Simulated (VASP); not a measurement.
# HfO2 (Fm-3m) in VASP: notebook

The runs below take HfO2 through relaxation of cell and atoms, single point, with PBE.

All numbers are computed with VASP 6.6.1; they aren't measurements. Logs are shortened: lines on timing, memory, paths and dates and some standing lists are left out, and cuts for length are marked.

## 1. The cell of the first run

It takes space group Fm-3m (No. 225, cubic). Conventional cell: a = 5.032 Å, b = 5.032 Å, c = 5.032 Å, α = 90.00°, β = 90.00°, γ = 90.00°. Within 2.9 Å of Hf (site symmetry m-3m) lie 8 O at 2.18 Å. O (site symmetry -43m) has 4 Hf at 2.18 Å and 6 O at 2.52 Å within 2.9 Å.

## 2. Relaxation of cell and atoms, PBE

The input, INCAR:

```
SYSTEM = HfO2
PREC = Accurate ; ENCUT = 600
EDIFF = 1E-7 ; ISMEAR = 0
SIGMA = 0.1 ; LREAL = .False.
LASPH = .True. ; NELM = 120
ALGO = Normal ; ISIF = 3
LWAVE = .False. ; LCHARG = .False.
GGA = PE ; IBRION = 2
NSW = 100 ; EDIFFG = -0.05
GGA_COMPAT = .False. ; NELMIN = 4
```

The input, KPOINTS:

```
Automatic mesh
0
Gamma
  8 8 8
  0 0 0
```

The input, POSCAR:

```
HfO2
1.0
    0.0000000000      2.5160796100      2.5160796100
    2.5160796100      0.0000000000      2.5160796100
    2.5160796100      2.5160796100      0.0000000000
Hf O
1 2
Direct
    0.0000000000      0.0000000000      0.0000000000
    0.7500000000      0.7500000000      0.7500000000
    0.2500000000      0.2500000000      0.2500000000
```

Potentials or basis: VASP PAW PBE potentials, release 64 (Hf_pv, O).

The run is started by

```console
$ cat potpaw_PBE.64/Hf_pv/POTCAR potpaw_PBE.64/O/POTCAR > POTCAR
$ mpirun -np 1 vasp_std > vasp.out
```

OUTCAR:

```text
SYSTEM = HfO2
   PREC = Accurate
   ENCUT = 600
   EDIFF = 1E-7
   ISMEAR = 0
   LREAL = .False.
   LASPH = .True.
   NELM = 120
   ISIF = 3
   GGA = PE
   IBRION = 2
   NSW = 100
   EDIFFG = -0.05
   NELMIN = 4

 ion  position               nearest neighbor table
   1  0.000  0.000  0.000-   2 2.18   2 2.18   2 2.18   2 2.18   3 2.18   3 2.18   3 2.18   3 2.18

   2  0.750  0.750  0.750-   1 2.18   1 2.18   1 2.18   1 2.18
   3  0.250  0.250  0.250-   1 2.18   1 2.18   1 2.18   1 2.18

  LATTYP: Found a face centered cubic cell.
 ALAT       =     5.0321592200

  Lattice vectors:

 A1 = (   0.0000000000,   2.5160796100,   2.5160796100)
 A2 = (   2.5160796100,   0.0000000000,   2.5160796100)
 A3 = (   2.5160796100,   2.5160796100,   0.0000000000)

Analysis of symmetry for initial positions (statically):
=====================================================================
 Subroutine PRICEL returns:
 Original cell was already a primitive cell.

 Routine SETGRP: Setting up the symmetry group for a
 face centered cubic supercell.

 Subroutine GETGRP returns: Found 48 space group operations
 (whereof 48 operations were pure point group operations)
 out of a pool of 48 trial point group operations.

The static configuration has the point symmetry O_h .

Analysis of symmetry for dynamics (positions and initial velocities):
=====================================================================
 Subroutine PRICEL returns:
 Original cell was already a primitive cell.

 Routine SETGRP: Setting up the symmetry group for a
 face centered cubic supercell.

 Subroutine GETGRP returns: Found 48 space group operations
 (whereof 48 operations were pure point group operations)
 out of a pool of 48 trial point group operations.

The dynamic configuration has the point symmetry O_h .

 Subroutine INISYM returns: Found 48 space group operations
 (whereof 48 operations are pure point group operations),
 and found     1 'primitive' translations

----------------------------------------------------------------------------------------

                                     Primitive cell

  volume of cell :      31.8569

  direct lattice vectors                    reciprocal lattice vectors
     0.000000000  2.516079610  2.516079610    -0.198721852  0.198721852  0.198721852
     2.516079610  0.000000000  2.516079610     0.198721852 -0.198721852  0.198721852
     2.516079610  2.516079610  0.000000000     0.198721852  0.198721852 -0.198721852

  length of vectors
     3.558273908  3.558273908  3.558273908     0.344196344  0.344196344  0.344196344

  position of ions in fractional coordinates (direct lattice)
     0.000000000  0.000000000  0.000000000
     0.750000000  0.750000000  0.750000000
     0.250000000  0.250000000  0.250000000

  ion indices of the primitive-cell ions
   primitive index   ion index
                 1           1
                 2           2
                 3           3

----------------------------------------------------------------------------------------

 KPOINTS: Automatic mesh

Automatic generation of k-mesh.
 Grid dimensions read from file:
 generate k-points for:    8    8    8

 Generating k-lattice:

  Cartesian coordinates                     Fractional coordinates (reciprocal lattice)
    -0.024840232  0.024840232  0.024840232     0.125000000  0.000000000  0.000000000
     0.024840232 -0.024840232  0.024840232     0.000000000  0.125000000  0.000000000
     0.024840232  0.024840232 -0.024840232     0.000000000  0.000000000  0.125000000

  Length of vectors
     0.043024543  0.043024543  0.043024543

  Shift w.r.t. Gamma in fractional coordinates (k-lattice)
     0.000000000  0.000000000  0.000000000

 Subroutine IBZKPT returns following result:
 ===========================================

 Found     29 irreducible k-points:

 Following reciprocal coordinates:
            Coordinates               Weight
  0.000000  0.000000  0.000000      1.000000
  0.125000  0.000000  0.000000      8.000000
  0.250000  0.000000  0.000000      8.000000
  0.375000  0.000000  0.000000      8.000000
  0.500000  0.000000  0.000000      4.000000
  0.125000  0.125000  0.000000      6.000000
[... 16 lines left out ...]
  0.500000  0.250000  0.125000     48.000000
 -0.375000  0.250000  0.125000     24.000000
 [... further k-points ...]
   k-points           NKPTS =     29   k-points in BZ     NKDIM =     29   number of bands    NBANDS=     15
   number of dos      NEDOS =    301   number of ions     NIONS =      3
   total plane-waves  NPLWV =  21952
   dimension x,y,z NGX =    28 NGY =   28 NGZ =   28
   dimension x,y,z NGXF=    56 NGYF=   56 NGZF=   56
   ions per type =               1   2
   NGX,Y,Z   is equivalent  to a cutoff of  13.08, 13.08, 13.08 a.u.
   NGXF,Y,Z  is equivalent  to a cutoff of  26.16, 26.16, 26.16 a.u.
 SYSTEM =  HfO2
   PREC   = accura    normal or accurate (medium, high low for compatibility)
   ISTART =      0    job   : 0-new  1-cont  2-samecut
   ICHARG =      2    charge: 1-file 2-atom 10-const
   ISPIN  =      1    spin polarized calculation?
   LNONCOLLINEAR =      F non collinear calculations
   LSORBIT =      F    spin-orbit coupling
   LASPH  =      T    aspherical Exc in radial PAW
   ENCUT  =  600.0 eV  44.10 Ry    6.64 a.u.   7.11  7.11  7.11*2*pi/ulx,y,z
   NELM   =    120;   NELMIN=  4; NELMDL= -5     # of ELM steps
   EDIFF  = 0.1E-06   stopping-criterion for ELM
   LREAL  =      F    real-space projection
   EDIFFG = -.5E-01   stopping-criterion for IOM
   NSW    =    100    number of steps for IOM
   IBRION =      2    ionic relax: 0-MD 1-quasi-New 2-CG
   NFREE  =      1    steps in history (QN), initial steepest desc. (CG)
   ISIF   =      3    stress and relaxation
   ISYM   =      2    0-nonsym 1-usesym 2-fastsym
   POTIM  = 0.5000    time-step for ionic-motion
   TEBEG  =    0.0;   TEEND  =   0.0 temperature during run
   PSTRESS=    0.0 pullay stress
   NELECT =      22.0000    total number of electrons
   NUPDOWN=      -1.0000    fix difference up-down
   EMIN   =  10.00;   EMAX   =-10.00  energy-range for DOS
   EFERMI =   0.00;   METHOD = LEGACY
   ISMEAR =     0;   SIGMA  =   0.10  broadening in eV -4-tet -1-fermi 0-gaus
   EFERMI_NEDOS =   21; number of points for ismear=-14 and -15
   IALGO  =     38    algorithm
   IMIX   =      4    mixing-type and parameters
     AMIX     =   0.40;   BMIX     =  1.00
     AMIX_MAG =   1.60;   BMIX_MAG =  1.00
  volume/ion in A,a.u.               =      10.62        71.66
  Fermi-wavevector in a.u.,A,eV,Ry     =   1.447043  2.734514 28.489682  2.093933
  Thomas-Fermi vector in A             =   2.565043
   LORBIT       =      0    0 simple, 1 ext, 2 COOP (PROOUT), +10 PAW based schemes
   GGA     = PE    functional components
   LHFCALC =     F    Hartree Fock is set to
   AEXX    =    0.0000 exact exchange contribution
   IVDW    =     0    specifies the selected vdW correction
   LEPSILON=     F    determine dielectric tensor
   LRPA    =     F    only Hartree local field effects (RPA)
 conjugate gradient relaxation of ions
 non-spin polarized calculation
 Gauss-broadening in eV      SIGMA  =   0.10
  energy-cutoff  :      600.00
  volume of cell :       31.86
 maximum number of plane-waves:      1090
   NGX = 15   NGY = 15   NGZ = 15

--------------------------------------- Ionic step        1  -------------------------------------------

 number of electron      21.9999995 magnetization

 Free energy of the ion-electron system (eV)
  ---------------------------------------------------
  ext. energy  EPLUGINS =         0.00000000
  ---------------------------------------------------
  free energy    TOTEN  =       -30.23775381 eV

  energy without entropy =      -30.23775381  energy(sigma->0) =      -30.23775381

------------------------ aborting loop because EDIFF is reached ----------------------------------------

  FORCE on cell =-STRESS in cart. coord.  units (eV):
  Direction    XX          YY          ZZ          XY          YZ          ZX
  --------------------------------------------------------------------------------------
  -------------------------------------------------------------------------------------
  Total        1.2106793      1.2106793      1.2106793      0.0000000      0.0000000      0.0000000
  in kB       60.8886794     60.8886794     60.8886794      0.0000000      0.0000000      0.0000000
  external PRESSURE =      60.8886794 kB  Pullay stress =       0.0000000 kB

 VOLUME and BASIS-vectors are now :
 -----------------------------------------------------------------------------
  energy-cutoff  :      600.00
  volume of cell :       31.86
      direct lattice vectors                 reciprocal lattice vectors
     0.000000000  2.516079610  2.516079610    -0.198721852  0.198721852  0.198721852
     2.516079610  0.000000000  2.516079610     0.198721852 -0.198721852  0.198721852
     2.516079610  2.516079610  0.000000000     0.198721852  0.198721852 -0.198721852
[... 38 lines left out ...]
 POSITION                                       TOTAL-FORCE (eV/Angst)
 -----------------------------------------------------------------------------------
      5.13013      5.13013      5.13013         0.000000     -0.000000      0.000000
      3.84760      3.84760      3.84760         0.000000      0.000000      0.000000
      1.28253      1.28253      1.28253        -0.000000      0.000000     -0.000000
 -----------------------------------------------------------------------------------
    total drift:                                0.000000     -0.000000      0.000000

  FREE ENERGIE OF THE ION-ELECTRON SYSTEM (eV)
  ---------------------------------------------------
  free  energy   TOTEN  =       -30.2213954585 eV

  energy  without entropy=      -30.2213954585  energy(sigma->0) =      -30.22139546

--------------------------------------- Ionic step        3  -------------------------------------------

 number of electron      21.9999991 magnetization

 Free energy of the ion-electron system (eV)
  ---------------------------------------------------
  ext. energy  EPLUGINS =         0.00000000
  ---------------------------------------------------
  free energy    TOTEN  =       -30.25156249 eV

  energy without entropy =      -30.25156249  energy(sigma->0) =      -30.25156249

 E-fermi :   4.6751     XC(G=0): -11.8342

 val. band max:        4.2709909854   @ k =   0.5000   0.5000   0.0000
 cond. band min:       8.0716967559   @ k =   0.5000   0.5000   0.0000
 fundamental gap:      3.8007057706
 Fermi energy:         4.6750699705

 k-point     1 :       0.0000    0.0000    0.0000
  band No.  band energies     occupation
      1     -25.4187      2.00000
      2     -25.4187      2.00000
      3     -25.4187      2.00000
      4     -14.4557      2.00000
      5     -11.4276      2.00000
      6      -1.0667      2.00000
      7      -1.0667      2.00000
      8      -1.0667      2.00000
      9       3.6646      2.00000
     10       3.6646      2.00000
     11       3.6646      2.00000
     12       8.1513      0.00000
     13       8.1513      0.00000
     14      10.1031      0.00000
     15      14.6835      0.00000
[... 397 lines left out ...]
 k-point    24 :      -0.3750    0.2500    0.1250
  band No.  band energies     occupation
      1     -25.7902      2.00000
      2     -25.5918      2.00000
      3     -25.4958      2.00000
      4     -12.8672      2.00000
      5     -12.3174      2.00000
      6      -0.5514      2.00000
      7      -0.2030      2.00000
      8       0.7587      2.00000
      9       2.0525      2.00000
     10       2.9196      2.00000
     11       3.0222      2.00000
     12       8.8734      0.00000
     13       9.2753      0.00000
     14      11.2634      0.00000
     15      12.3573      0.00000

 [... further k-points ...]

------------------------ aborting loop because EDIFF is reached ----------------------------------------

  FORCE on cell =-STRESS in cart. coord.  units (eV):
  Direction    XX          YY          ZZ          XY          YZ          ZX
  --------------------------------------------------------------------------------------
  -------------------------------------------------------------------------------------
  Total       -0.0091626     -0.0091626     -0.0091626     -0.0000000     -0.0000000     -0.0000000
  in kB       -0.4502299     -0.4502299     -0.4502299     -0.0000000     -0.0000000     -0.0000000
  external PRESSURE =      -0.4502299 kB  Pullay stress =       0.0000000 kB

 VOLUME and BASIS-vectors are now :
 -----------------------------------------------------------------------------
  energy-cutoff  :      600.00
  volume of cell :       32.61
      direct lattice vectors                 reciprocal lattice vectors
     0.000000000  2.535639623  2.535639623    -0.197188905  0.197188905  0.197188905
     2.535639623  0.000000000  2.535639623     0.197188905 -0.197188905  0.197188905
     2.535639623  2.535639623  0.000000000     0.197188905  0.197188905 -0.197188905

 POSITION                                       TOTAL-FORCE (eV/Angst)
 -----------------------------------------------------------------------------------
      0.00000      0.00000      0.00000        -0.000000     -0.000000     -0.000000
      3.80346      3.80346      3.80346         0.000000      0.000000      0.000000
      1.26782      1.26782      1.26782        -0.000000     -0.000000     -0.000000
 -----------------------------------------------------------------------------------
    total drift:                                0.000000      0.000000      0.000000

  FREE ENERGIE OF THE ION-ELECTRON SYSTEM (eV)
  ---------------------------------------------------
  free  energy   TOTEN  =       -30.2515624899 eV

  energy  without entropy=      -30.2515624898  energy(sigma->0) =      -30.25156249

 reached required accuracy - stopping structural energy minimisation
```

Run time: 40 s. Hardware: 1 thread of Intel Xeon (Emerald Rapids), shared host; peak memory 0.17 GiB.

Results:

```
Free energy                           : -30.2516 eV
Relaxed volume                        : 10.87 Å³/atom
Relaxed cell                          : a = 3.586 Å, b = 3.586 Å, c = 3.586 Å, α = 60.00°, β = 60.00°, γ = 60.00°
Space group after relaxing (to 0.1 Å) : Fm-3m (No. 225)
Energy gained by relaxing             : 4.6 meV/atom
Ionic steps                           : 3
Pressure after relaxing               : 0.0 GPa
Band gap on the k mesh                : 3.80 eV
```

The path:
| step | energy change (eV) | largest force (eV/Å) | pressure (GPa) | volume (Å³) |
| --- | --- | --- | --- | --- |
| 1 | 0.0000 | 0.0000 | 6.09 | 31.86 |
| 2 | 0.0164 | 0.0000 | -8.11 | 33.75 |
| 3 | -0.0138 | 0.0000 | -0.05 | 32.61 |

Final structure:
```xyz
3
Lattice="0.0000 2.5356 2.5356 2.5356 0.0000 2.5356 2.5356 2.5356 0.0000" Properties=species:S:1:pos:R:3 pbc="T T T"
Hf    0.0000    0.0000    0.0000
O     3.8035    3.8035    3.8035
O     1.2678    1.2678    1.2678
```

Caveat: spin-orbit coupling is left out, which moves the levels of the heavy elements. A k mesh can miss the band edges.

## 3. Single point, PBE

This run uses another cell than the first one, of 11.04 Å³/atom.

The input, INCAR:

```
  PREC = Accurate
  ENCUT = 600
  EDIFF = 1E-6
  ISMEAR = 0
  SIGMA = 0.02
  LREAL = False
  LASPH = True
  NELM = 120
  ALGO = Normal
  ISIF = 2
  LWAVE = False
  LCHARG = True
  GGA = PE
  LELF = True
  LVHAR = True
  NBANDS = 18
  GGA_COMPAT = False
```

The input, KPOINTS:

```
regular mesh
0
Gamma
  8 8 8
```

The input, POSCAR:

```
HfO2
1.0
    0.0000000000      2.5490424002      2.5490424002
    2.5490424002      0.0000000000      2.5490424002
    2.5490424002      2.5490424002      0.0000000000
Hf O
1 2
Direct
    0.0000000000      0.0000000000      0.0000000000
    0.7500000000      0.7500000000      0.7500000000
    0.2500000000      0.2500000000      0.2500000000
```

Potentials or basis: VASP PAW PBE potentials, release 64 (Hf_pv, O).

The run is started by

```console
$ cat potpaw_PBE.64/Hf_pv/POTCAR potpaw_PBE.64/O/POTCAR > POTCAR
$ mpirun -np 1 vasp_std > vasp.out
```

It took 19 s on 1 thread of Intel Xeon 8481C, shared host; peak memory 0.18 GiB.

The run converged. Its results:

```yaml
Free_energy: -30.2486 eV
Pressure: -3.9 GPa
Band_gap_on_the_k_mesh: 3.76 eV
```

Levels at points of the mesh, in eV from the valence-band top:
```
           k point  band 8  band 9  band 10  band 11  band 12  band 13  band 14  band 15
(0.00, 0.00, 0.00)   -5.24   -0.60    -0.60    -0.60     3.84     3.84     5.71    10.21
(0.50, 0.00, 0.00)   -3.02   -2.69    -1.81    -1.81     4.55     4.55     6.83     9.01
(0.50, 0.50, 0.00)   -3.42   -1.50    -1.50     0.00     3.76     5.42     6.48     8.01
```

Caveat: the cell stands under tension; spin-orbit coupling is left out, which moves the levels of the heavy elements.
